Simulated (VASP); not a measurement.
# Co (P6_3/mmc) in VASP: notebook

Co is run at these levels: PBEsol; tasks: single point.

Program: VASP 6.6.1. These are calculated values, not measurements. Logs are shortened: lines on timing, memory, paths and dates and some standing lists are left out, and cuts for length are marked.

**1. The cell of the first run**

It takes space group P6_3/mmc (No. 194, hexagonal). The conventional cell has a = 2.414 Å, b = 2.414 Å, c = 7.859 Å, α = 90.00°, β = 90.00°, γ = 120.00°. Co (site symmetry -3m) has 12 Co at 2.41 Å within 3.2 Å. Within 3.2 Å of Co (site symmetry -6m2) lie 12 Co at 2.41 Å.

**2. Single point, PBEsol**

File INCAR:

```
SYSTEM = Co
ALGO = Normal ; EDIFF = 1E-6
ENCUT = 600 ; GGA = PS
GGA_COMPAT = .False. ; ISIF = 2
ISMEAR = -1 ; LASPH = .True.
LCHARG = .False. ; LREAL = .False.
LWAVE = .False. ; NBANDS = 42
NELM = 120 ; PREC = Accurate
SIGMA = 0.1
```

File KPOINTS:

```
k-points
0
Gamma
  14 14 4
  0 0 0
```

File POSCAR:

```
Co
1.0
    2.4144563129      0.0000000000      0.0000000000
   -1.2072281565      2.0909805033      0.0000000000
    0.0000000000      0.0000000000      7.8594283610
Co
4
Direct
    1.0000000000      1.0000000000      1.0000000000
    1.0000000000      1.0000000000      0.5000000000
    0.3333333333      0.6666666667      0.2500000000
    0.6666666667      0.3333333333      0.7500000000
```

Potentials or basis: VASP PAW PBE potentials, release 64 (Co_sv).

Launch:

```sh
$ cat potpaw_PBE.64/Co_sv/POTCAR > POTCAR
$ mpirun -np 1 vasp_std > vasp.out
```

OUTCAR:

```text
SYSTEM = Co
   EDIFF = 1E-6
   ENCUT = 600
   GGA = PS
   ISIF = 2
   ISMEAR = -1
   LASPH = .True.
   LREAL = .False.
   NELM = 120
   PREC = Accurate

 ion  position               nearest neighbor table
   1  0.000  0.000  0.000-   3 2.41   4 2.41   4 2.41   3 2.41   4 2.41   3 2.41
   2  0.000  0.000  0.500-   3 2.41   4 2.41   4 2.41   3 2.41   4 2.41   3 2.41
   3  0.333  0.667  0.250-   1 2.41   2 2.41   1 2.41   2 2.41   1 2.41   2 2.41
   4  0.667  0.333  0.750-   1 2.41   2 2.41   1 2.41   2 2.41   1 2.41   2 2.41

  LATTYP: Found a hexagonal cell.
 ALAT       =     2.4144563129
 C/A-ratio  =     3.2551545120

  Lattice vectors:

 A1 = (   2.4144563129,   0.0000000000,   0.0000000000)
 A2 = (  -1.2072281565,   2.0909805033,   0.0000000000)
 A3 = (   0.0000000000,   0.0000000000,   7.8594283610)

Analysis of symmetry for initial positions (statically):
=====================================================================
 Subroutine PRICEL returns:
 Original cell was already a primitive cell.

 Routine SETGRP: Setting up the symmetry group for a
 hexagonal supercell.

 Subroutine GETGRP returns: Found 24 space group operations
 (whereof 12 operations were pure point group operations)
 out of a pool of 24 trial point group operations.

The static configuration has the point symmetry D_3d.
 The point group associated with its full space group is D_6h.

Analysis of symmetry for dynamics (positions and initial velocities):
=====================================================================
 Subroutine PRICEL returns:
 Original cell was already a primitive cell.

 Routine SETGRP: Setting up the symmetry group for a
 hexagonal supercell.

 Subroutine GETGRP returns: Found 24 space group operations
 (whereof 12 operations were pure point group operations)
 out of a pool of 24 trial point group operations.

The dynamic configuration has the point symmetry D_3d.
 The point group associated with its full space group is D_6h.

 Subroutine INISYM returns: Found 24 space group operations
 (whereof 12 operations are pure point group operations),
 and found     1 'primitive' translations

----------------------------------------------------------------------------------------

                                     Primitive cell

  volume of cell :      39.6790

  direct lattice vectors                    reciprocal lattice vectors
     2.414456313  0.000000000  0.000000000     0.414171917  0.239122268  0.000000000
    -1.207228157  2.090980503  0.000000000     0.000000000  0.478244536  0.000000000
     0.000000000  0.000000000  7.859428361     0.000000000  0.000000000  0.127235717

  length of vectors
     2.414456313  2.414456313  7.859428361     0.478244536  0.478244536  0.127235717

  position of ions in fractional coordinates (direct lattice)
     0.000000000  0.000000000  0.000000000
     0.000000000  0.000000000  0.500000000
     0.333333333  0.666666667  0.250000000
     0.666666667  0.333333333  0.750000000

  ion indices of the primitive-cell ions
   primitive index   ion index
                 1           1
                 2           2
                 3           3
                 4           4

----------------------------------------------------------------------------------------

 KPOINTS: k-points

Automatic generation of k-mesh.
 Grid dimensions read from file:
 generate k-points for:   14   14    4

 Generating k-lattice:

  Cartesian coordinates                     Fractional coordinates (reciprocal lattice)
     0.029583708  0.017080162  0.000000000     0.071428571  0.000000000  0.000000000
     0.000000000  0.034160324  0.000000000     0.000000000  0.071428571  0.000000000
     0.000000000  0.000000000  0.031808929     0.000000000  0.000000000  0.250000000

  Length of vectors
     0.034160324  0.034160324  0.031808929

  Shift w.r.t. Gamma in fractional coordinates (k-lattice)
     0.000000000  0.000000000  0.000000000

 Subroutine IBZKPT returns following result:
 ===========================================

 Found     72 irreducible k-points:

 Following reciprocal coordinates:
            Coordinates               Weight
  0.000000  0.000000  0.000000      1.000000
  0.071429  0.000000  0.000000      6.000000
  0.142857  0.000000  0.000000      6.000000
  0.214286  0.000000  0.000000      6.000000
  0.285714  0.000000  0.000000      6.000000
  0.357143 -0.000000  0.000000      6.000000
[... 16 lines left out ...]
  0.285714  0.285714  0.000000      6.000000
  0.357143  0.285714  0.000000      6.000000
 [... further k-points ...]
   k-points           NKPTS =     72   k-points in BZ     NKDIM =     72   number of bands    NBANDS=     42
   number of dos      NEDOS =    301   number of ions     NIONS =      4
   total plane-waves  NPLWV =  25600
   dimension x,y,z NGX =    20 NGY =   20 NGZ =   64
   dimension x,y,z NGXF=    40 NGYF=   40 NGZF=  128
   ions per type =               4
   NGX,Y,Z   is equivalent  to a cutoff of  13.77, 13.77, 13.54 a.u.
   NGXF,Y,Z  is equivalent  to a cutoff of  27.54, 27.54, 27.08 a.u.
 SYSTEM =  Co
   PREC   = accura    normal or accurate (medium, high low for compatibility)
   ISTART =      0    job   : 0-new  1-cont  2-samecut
   ICHARG =      2    charge: 1-file 2-atom 10-const
   ISPIN  =      1    spin polarized calculation?
   LNONCOLLINEAR =      F non collinear calculations
   LSORBIT =      F    spin-orbit coupling
   LASPH  =      T    aspherical Exc in radial PAW
   ENCUT  =  600.0 eV  44.10 Ry    6.64 a.u.   4.82  4.82 15.70*2*pi/ulx,y,z
   NELM   =    120;   NELMIN=  2; NELMDL= -5     # of ELM steps
   EDIFF  = 0.1E-05   stopping-criterion for ELM
   LREAL  =      F    real-space projection
   EDIFFG = 0.1E-04   stopping-criterion for IOM
   NSW    =      0    number of steps for IOM
   IBRION =     -1    ionic relax: 0-MD 1-quasi-New 2-CG
   NFREE  =      0    steps in history (QN), initial steepest desc. (CG)
   ISIF   =      2    stress and relaxation
   ISYM   =      2    0-nonsym 1-usesym 2-fastsym
   POTIM  = 0.5000    time-step for ionic-motion
   TEBEG  =    0.0;   TEEND  =   0.0 temperature during run
   PSTRESS=    0.0 pullay stress
   NELECT =      68.0000    total number of electrons
   NUPDOWN=      -1.0000    fix difference up-down
   EMIN   =  10.00;   EMAX   =-10.00  energy-range for DOS
   EFERMI =   0.00;   METHOD = LEGACY
   ISMEAR =    -1;   SIGMA  =   0.10  broadening in eV -4-tet -1-fermi 0-gaus
   EFERMI_NEDOS =   21; number of points for ismear=-14 and -15
   IALGO  =     38    algorithm
   IMIX   =      4    mixing-type and parameters
     AMIX     =   0.40;   BMIX     =  1.00
     AMIX_MAG =   1.60;   BMIX_MAG =  1.00
  volume/ion in A,a.u.               =       9.92        66.94
  Fermi-wavevector in a.u.,A,eV,Ry     =   1.959105  3.702172 52.220415  3.838092
  Thomas-Fermi vector in A             =   2.984577
   LORBIT       =      0    0 simple, 1 ext, 2 COOP (PROOUT), +10 PAW based schemes
   GGA     = PS    functional components
   LHFCALC =     F    Hartree Fock is set to
   AEXX    =    0.0000 exact exchange contribution
   IVDW    =     0    specifies the selected vdW correction
   LEPSILON=     F    determine dielectric tensor
   LRPA    =     F    only Hartree local field effects (RPA)
 non-spin polarized calculation
  energy-cutoff  :      600.00
  volume of cell :       39.68
 maximum number of plane-waves:      1344
 NGX is ok and might be reduce to    20
   NGX =  9   NGY =  9   NGZ = 31

 number of electron      68.0000066 magnetization

 Free energy of the ion-electron system (eV)
  ---------------------------------------------------
  ext. energy  EPLUGINS =         0.00000000
  ---------------------------------------------------
  free energy    TOTEN  =       -30.74932475 eV

  energy without entropy =      -30.44538633  energy(sigma->0) =      -30.59735554

 E-fermi :  13.2666     XC(G=0): -14.6938

 val. band max:       13.2663572167   @ k =   0.1429   0.0714   0.0000
 cond. band min:      13.2692037245   @ k =   0.3571   0.2857   0.2500
 fundamental gap:      0.0028465078
 Fermi energy:        13.2666250977

 k-point     1 :       0.0000    0.0000    0.0000
  band No.  band energies     occupation
      1     -81.6698      2.00000
      2     -81.6295      2.00000
      3     -81.6248      2.00000
      4     -81.5844      2.00000
      5     -45.2739      2.00000
      6     -45.0554      2.00000
[... 34 lines left out ...]
     41      20.7822      0.00000
     42      29.2775      0.00000

 k-point     2 :       0.0714    0.0000    0.0000
  band No.  band energies     occupation
      1     -81.6661      2.00000
      2     -81.6268      2.00000
      3     -81.6221      2.00000
      4     -81.5826      2.00000
      5     -45.2661      2.00000
      6     -45.0578      2.00000
[... 34 lines left out ...]
     41      20.7987      0.00000
     42      29.4065      0.00000

 k-point     3 :       0.1429    0.0000    0.0000
  band No.  band energies     occupation
      1     -81.6557      2.00000
      2     -81.6192      2.00000
      3     -81.6144      2.00000
      4     -81.5778      2.00000
      5     -45.2444      2.00000
      6     -45.0669      2.00000
[... 34 lines left out ...]
     41      20.8603      0.00000
     42      29.7642      0.00000

 k-point     4 :       0.2143    0.0000    0.0000
  band No.  band energies     occupation
      1     -81.6402      2.00000
      2     -81.6082      2.00000
      3     -81.6034      2.00000
      4     -81.5712      2.00000
      5     -45.2104      2.00000
      6     -45.0943      2.00000
[... 844 lines left out ...]
     41      22.0089      0.00000
     42      22.1039      0.00000

 k-point    23 :       0.2857    0.2857    0.0000
  band No.  band energies     occupation
      1     -81.5755      2.00000
      2     -81.5697      2.00000
      3     -81.5649      2.00000
      4     -81.5591      2.00000
      5     -45.1955      2.00000
      6     -45.1716      2.00000
[... 34 lines left out ...]
     41      20.9565      0.00000
     42      22.6064      0.00000

 k-point    24 :       0.3571    0.2857    0.0000
  band No.  band energies     occupation
      1     -81.5698      2.00000
      2     -81.5680      2.00000
      3     -81.5632      2.00000
      4     -81.5614      2.00000
      5     -45.1903      2.00000
      6     -45.1596      2.00000
[... 34 lines left out ...]
     41      20.5788      0.00000
     42      21.3994      0.00000

 [... further k-points ...]

------------------------ aborting loop because EDIFF is reached ----------------------------------------

  FORCE on cell =-STRESS in cart. coord.  units (eV):
  Direction    XX          YY          ZZ          XY          YZ          ZX
  --------------------------------------------------------------------------------------
  -------------------------------------------------------------------------------------
  Total       -0.9369261     -0.9369261     -0.9419864      0.0000000      0.0000000      0.0000000
  in kB      -37.8316816    -37.8316816    -38.0360092      0.0000000      0.0000000      0.0000000
  external PRESSURE =     -37.8997908 kB  Pullay stress =       0.0000000 kB

 VOLUME and BASIS-vectors are now :
 -----------------------------------------------------------------------------
  energy-cutoff  :      600.00
  volume of cell :       39.68
      direct lattice vectors                 reciprocal lattice vectors
     2.414456313  0.000000000  0.000000000     0.414171917  0.239122268  0.000000000
    -1.207228157  2.090980503  0.000000000     0.000000000  0.478244536  0.000000000
     0.000000000  0.000000000  7.859428361     0.000000000  0.000000000  0.127235717

 POSITION                                       TOTAL-FORCE (eV/Angst)
 -----------------------------------------------------------------------------------
      0.00000      0.00000      0.00000        -0.000000      0.000000      0.000000
      0.00000      0.00000      3.92971        -0.000000      0.000000      0.000000
     -0.00000      1.39399      1.96486         0.000000      0.000000     -0.000000
      1.20723      0.69699      5.89457         0.000000      0.000000      0.000000
 -----------------------------------------------------------------------------------
    total drift:                                0.000000     -0.000000      0.000000

  FREE ENERGIE OF THE ION-ELECTRON SYSTEM (eV)
  ---------------------------------------------------
  free  energy   TOTEN  =       -30.7493247550 eV

  energy  without entropy=      -30.4453863326  energy(sigma->0) =      -30.59735554
```

Wall time 3.1 min (1 thread of Intel Xeon Platinum 8375C at 2.90GHz (Ice Lake), shared host); peak memory 0.23 GiB.

What came out:

```
Free energy            : -30.7493 eV
Pressure               : -3.8 GPa
Band gap on the k mesh : zero (bands 34 and 35 overlap by 1.17 eV)
```

Caveat: the cell stands under tension; the PAW data sets were made with another functional, which shifts forces and pressure a little; the run has no spin polarisation. Spin polarisation is off, so any magnetic state and its effect on volume and gap are missing.

**3. Single point, PBEsol, collinear spin, antiferromagnetic start**

This run uses another cell than the first one, of 10.38 Å³/atom.

File INCAR:

```
SYSTEM = Co
ALGO     = Normal         ! electronic algorithm
EDIFF    = 1E-6           ! SCF threshold, eV
ENCUT    = 520            ! plane-wave cutoff, eV
GGA      = PS             ! functional
ISIF     = 2              ! what is computed and relaxed
ISMEAR   = -1             ! smearing method
ISPIN    = 2              ! spin polarisation
LASPH    = .TRUE.         ! aspherical terms in the spheres
LCHARG   = .TRUE.         ! write CHGCAR
LELF     = .TRUE.         ! ELF
LMAXMIX  = 4              ! l up to which the mixer works
LORBIT   = 11             ! projections on sites
LREAL    = .FALSE.        ! projectors in reciprocal space
LVHAR    = .TRUE.       
LWAVE    = .FALSE.        ! write WAVECAR
MAGMOM   = 1.7 1.7 -1.7 -1.7 ! initial moments
NBANDS   = 30             ! bands
NELM     = 150            ! most SCF steps
PREC     = Accurate       ! precision mode
SIGMA    = 0.05           ! smearing width, eV
```

File KPOINTS:

```
k-points
0
G
  14 14 4
  0 0 0
```

File POSCAR:

```
Co
1.0
    2.4548605200      0.0000000000      0.0000000000
   -1.2274302600      2.1259715731      0.0000000000
    0.0000000000      0.0000000000      7.9550277668
Co
4
Direct
    0.0000000000      0.0000000000      1.0000000000
    1.0000000000      1.0000000000      0.5000000000
    0.3333333333      0.6666666667      0.2500000000
    0.6666666667      0.3333333333      0.7500000000
```

Potentials or basis: VASP PAW PBE potentials, release 64 (Co).

Launch:

```sh
$ cat potpaw_PBE.64/Co/POTCAR > POTCAR
$ mpirun -np 1 vasp_std > vasp.out
```

It took 11 min on 1 thread of Intel Xeon 8259CL, shared host; peak memory 0.22 GiB.

It converged, with:

- Free energy: -30.2479 eV
- Pressure: -13.0 GPa
- Band gap on the k mesh: zero (filled and empty bands overlap)
- Net moment: 0.00 μB per cell
- Valence electrons inside the program's atomic spheres: Co 8.36

Stress tensor (GPa, compression positive):
```
-13.60   0.00   0.00
  0.00 -13.60   0.00
  0.00   0.00 -11.92
```

Levels at points of the mesh, in eV from the Fermi level:
Spin up:
```tsv
k point	band 14	band 15	band 16	band 17	band 18	band 19	band 20	band 21	band 22	band 23
(0.00, 0.00, 0.00)	-1.62	-1.62	-0.86	-0.86	-0.49	-0.49	-0.19	-0.19	-0.09	0.26
(0.50, 0.00, 0.00)	0.30	0.31	0.35	0.36	0.46	0.47	0.47	0.49	1.59	3.14
(0.00, 0.00, 0.50)	-1.78	-1.58	-1.58	-0.66	-0.66	-0.66	-0.66	0.06	0.06	0.06
(0.50, 0.00, 0.50)	-0.84	-0.05	-0.05	0.32	0.32	0.45	0.45	1.87	1.87	3.32
```
Spin down:
| k point | band 16 | band 17 | band 18 | band 19 | band 20 | band 21 |
| --- | --- | --- | --- | --- | --- | --- |
| (0.00, 0.00, 0.00) | -0.86 | -0.86 | -0.49 | -0.49 | -0.19 | -0.19 |
| (0.50, 0.00, 0.00) | 0.35 | 0.36 | 0.46 | 0.47 | 0.47 | 0.49 |
| (0.00, 0.00, 0.50) | -1.58 | -0.66 | -0.66 | -0.66 | -0.66 | 0.06 |
| (0.50, 0.00, 0.50) | -0.05 | 0.32 | 0.32 | 0.45 | 0.45 | 1.87 |

Caveat: the cell stands under tension; the PAW data sets were made with another functional, which shifts forces and pressure a little.

**4. Single point, PBEsol, collinear spin, ferromagnetic start (9.13 Å³/atom)**

This run uses another cell than the first one, of 9.13 Å³/atom.

File INCAR:

```
SYSTEM = Co
PREC = Accurate
ENCUT = 520
EDIFF = 1E-6
ISMEAR = -1
SIGMA = 0.05
LREAL = .False.
LASPH = .True.
NELM = 150
ALGO = Normal
ISIF = 2
LWAVE = .False.
LCHARG = .False.
ISPIN = 2
MAGMOM = 1.653 1.653 1.672 1.672
LORBIT = 11
LMAXMIX = 4
GGA = PS
NBANDS = 30
```

File KPOINTS:

```
Automatic mesh
0
Gamma
  16 16 5
  0 0 0
```

File POSCAR:

```
Co
1.0
    2.3524534884      0.0000000000      0.0000000000
   -1.1762267442      2.0372844822      0.0000000000
    0.0000000000      0.0000000000      7.6231756010
Co
4
Direct
    0.0000000000      0.0000000000      1.0000000000
    1.0000000000      1.0000000000      0.5000000000
    0.3333333333      0.6666666667      0.2500000000
    0.6666666667      0.3333333333      0.7500000000
```

Launch:

```sh
$ cat potpaw_PBE.64/Co/POTCAR > POTCAR
$ mpirun -np 1 vasp_std > vasp.out
```

Run time: 6.8 min. Hardware: 1 thread of Intel Xeon 8259CL, shared host; peak memory 0.23 GiB.

Results (log left out):

| Property | Result |
| --- | --- |
| Free energy | -30.3710 eV |
| Pressure | 41.4 GPa |
| Band gap on the k mesh | zero (filled and empty bands overlap) |
| Net moment | 5.98 μB per cell |
| Site moments | Co +1.47, +1.49 (each value once) μB |
| Valence electrons inside the program's atomic spheres | Co 8.67 |

Stress tensor (GPa, compression positive):
```
41.53  0.00  0.00
 0.00 41.53  0.00
 0.00  0.00 41.14
```

Levels at points of the mesh, in eV from the Fermi level:
Spin up:
```tsv
k point	band 17	band 18	band 19	band 20	band 21	band 22	band 23	band 24	band 25	band 26
(0.00, 0.00, 0.00)	-1.78	-1.36	-1.36	-0.95	-0.95	-0.43	-0.43	-0.29	7.96	16.96
(0.50, 0.00, 0.00)	-0.28	-0.17	-0.13	-0.11	0.28	1.55	3.19	3.87	8.57	8.60
```
Spin down:
```tsv
k point	band 10	band 11	band 12	band 13	band 14	band 15	band 16	band 17	band 18	band 19
(0.00, 0.00, 0.00)	-1.54	-1.44	-1.16	-1.16	-1.09	-1.09	-0.20	-0.08	-0.08	0.37
(0.50, 0.00, 0.00)	-1.60	-1.04	-0.26	-0.22	0.61	1.38	1.41	1.45	1.47	1.58
```

Caveat: the cell stands under pressure; the PAW data sets were made with another functional, which shifts forces and pressure a little.
